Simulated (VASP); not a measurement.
Here is a VASP 6.6.1 calculation.

The input INCAR:

```
PREC     = Accurate       # precision mode
ENCUT    = 500            # plane-wave cutoff, eV
EDIFF    = 1E-6           # SCF threshold, eV
ISMEAR   = -1             # smearing method
SIGMA    = 0.15           # smearing width, eV
LREAL    = False          # projectors in reciprocal space
LASPH    = True           # aspherical terms in the spheres
NELM     = 120            # most SCF steps
ALGO     = Normal         # electronic algorithm
ISIF     = 2              # what is computed and relaxed
LWAVE    = False          # write WAVECAR
LCHARG   = True           # write CHGCAR
GGA      = RP             # functional
LELF     = True           # ELF
LVHAR    = True         
NBANDS   = 12             # bands
GGA_COMPAT= False
```

KPOINTS

```
regular mesh
0
Gamma
  16 16 16
```

File POSCAR:

```
Ag
1.0
    0.0000000000      2.1066853705      2.1066853705
    2.1066853705      0.0000000000      2.1066853705
    2.1066853705      2.1066853705      0.0000000000
Ag
1
Direct
    0.0000000000      0.0000000000      0.0000000000
```

Potentials or basis: VASP PAW PBE potentials, release 64 (Ag).

Launch:

```console
$ cat potpaw_PBE.64/Ag/POTCAR > POTCAR
$ mpirun -np 1 vasp_std > vasp.out
```

What does it give for the pressure?

0.0 GPa.

Estimate the band gap on the k mesh.

zero (an odd number of electrons rules out a gap without spin polarisation).

Caveat: the PAW data sets were made with another functional, which shifts forces and pressure a little.

Time and hardware: the RPBE single point behind this took 15 s on one MPI rank of Intel Xeon (Emerald Rapids). The host was shared with other jobs, which can slow a run.
